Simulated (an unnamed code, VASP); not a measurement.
CdS in VASP and in the unnamed code

File POSCAR:

```
CdS
1.0
    0.0000000000      2.8500268440      2.6377855154
    2.8500268440      0.0000000000      2.6377855154
    2.8500268440      2.8500268440      0.0000000000
Cd S
1 1
Direct
    0.0000000000      0.0000000000      0.0000000000
    0.5000000000      0.5000000000      0.5000000000
```

Contents of INCAR.step1:

```
PREC     = Accurate       # precision mode
ENCUT    = 450            # plane-wave cutoff, eV
EDIFF    = 1E-5           # SCF threshold, eV
ISMEAR   = -1             # smearing method
SIGMA    = 0.02           # smearing width, eV
LREAL    = F              # projectors in reciprocal space
LASPH    = T              # aspherical terms in the spheres
NELM     = 120            # most SCF steps
ALGO     = Normal         # electronic algorithm
ISIF     = 2              # what is computed and relaxed
LWAVE    = T              # write WAVECAR
NBANDS   = 16             # bands
GGA      = PE             # functional
GGA_COMPAT= F            
KPAR     = 8
```

File INCAR.step2:

```
PREC     = Accurate       # precision mode
ENCUT    = 450            # plane-wave cutoff, eV
EDIFF    = 1E-6           # SCF threshold, eV
ISMEAR   = -1             # smearing method
SIGMA    = 0.02           # smearing width, eV
LREAL    = F              # projectors in reciprocal space
LASPH    = T              # aspherical terms in the spheres
NELM     = 120            # most SCF steps
ALGO     = Normal         # electronic algorithm
ISIF     = 2              # what is computed and relaxed
LWAVE    = F              # write WAVECAR
LCHARG   = T              # write CHGCAR
GGA      = PE             # functional
LHFCALC  = T              # exact exchange
HFSCREEN = 0.2079         # screening, 1/A
PRECFOCK = Normal       
LVHAR    = T            
NBANDS   = 16             # bands
ISTART   = 1            
GGA_COMPAT= F            
KPAR     = 8
```

File KPOINTS:

```
regular mesh
0
Gamma
  6 6 6
```

Input for the unnamed code:

```yaml
crystal:
  lattice:
    - [0.0, 2.850026844, 2.6377855154]
    - [2.850026844, 0.0, 2.6377855154]
    - [2.850026844, 2.850026844, 0.0]
  atoms:
    - { symbol: Cd, position: [0.0, 0.0, 0.0] }
    - { symbol: S, position: [0.5, 0.5, 0.5] }
kpoints:
  mp_grid: { grid: [6, 6, 6] }
  band_path:
    path:
      - [0.0, 0.0, 0.0]
      - [0.5, 0.0, 0.5]
      - [0.625, 0.25, 0.625]
      - [0.375, 0.375, 0.75]
      - [0.5, 0.5, 0.5]
      - [0.5, 0.25, 0.75]
    npoints: 1
hamiltonian:
  xc: hse06
scf:
  occupations: { method: fermi_dirac, width: 0.02 }
  n_extra_bands: 4
output:
  forces: true
  stress: true
  eigenvalues: true
```

Change from the starting cell: epitaxial_xy strain +4.5%.

Alike in both runs: task single point; functional HSE06; k mesh 6 × 6 × 6; occupations fermi-dirac, width 0.02 eV; no spin polarisation.

```csv
,VASP,unnamed code
version,VASP 6.6.1,unnamed code
potentials or method,"VASP PAW PBE potentials, release 64 (Cd, S)","plane waves, PAW"
plane-wave cutoff (eV),450,420
valence electrons in the cell,18,26
```

|  | VASP | unnamed code | unnamed code less VASP |
| --- | --- | --- | --- |
| gap on the k mesh at the Fermi level (eV) | 0.88 | 0.90 | +0.017 |
| pressure (GPa) | -2.9 | -3.1 | -0.15 |
| traceless stress, the component that is largest in VASP (GPa) | 3.09 | 2.93 | -0.160 |

VASP's potentials hold 18 valence electrons a cell and the unnamed code's 26, so a difference there can come from the potentials and not from the codes. The unnamed code's warnings: stress exchange threshold loose, stress scf threshold loose.
